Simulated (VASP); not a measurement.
Set up this calculation in VASP 6.6.1, as the native input.

```yaml
Task: single point
Functional: PBE
Dispersion: D3(BJ)
Potentials_or_basis: VASP PAW PBE potentials, release 64 (S, Pt)
Cutoff: 520 eV
k_mesh: 12 × 12 × 1
Occupations: gaussian, width 0.05 eV
Spin: no spin polarisation
Dipole_correction: yes
Further_INCAR_settings: ALGO = Normal; EDIFF = 1e-07; NBANDS = 18
```

The structure of PtS2 lies in POSCAR:

```
PtS2
1.0
    3.5431994800      0.0000000000      0.0000000000
   -1.7715997400      3.0685007600      0.0000000000
    0.0000000000      0.0000000000     20.5193998384
S Pt
2 1
Direct
    0.6666666700      0.3333333300      0.4386093195
    0.3333333300      0.6666666700      0.5613906805
    0.0000000000      0.0000000000      0.5000000000
```

One way to write it, as run:

INCAR

```
  ALGO = Normal
  DIPOL = 0.5 0.5 0.500
  EDIFF = 1E-7
  ENCUT = 520
  GGA = PE
  IDIPOL = 3
  ISIF = 2
  ISMEAR = 0
  IVDW = 12
  LASPH = True
  LCHARG = False
  LDIPOL = True
  LREAL = False
  LWAVE = False
  NBANDS = 18
  NELM = 80
  PREC = Accurate
  SIGMA = 0.05
```

KPOINTS

```
k-points
0
Gamma
  12 12 1
```

Potentials or basis: VASP PAW PBE potentials, release 64 (S, Pt).

Command:

```sh
$ cat potpaw_PBE.64/S/POTCAR potpaw_PBE.64/Pt/POTCAR > POTCAR
$ mpirun -np 1 vasp_std > vasp.out
```

It gave:

- Largest force: 0.277 eV/Å
- Band gap on the k mesh: 1.81 eV (least direct gap 1.96 eV)
- Dispersion energy per atom: -0.275 eV

Caveat: spin-orbit coupling is left out, which moves the levels of the heavy elements.

Run time: 74 s on 1 thread of Intel(R) Xeon(R) 6975P-C (Granite Rapids), on a shared host, peak memory 0.37 GiB.
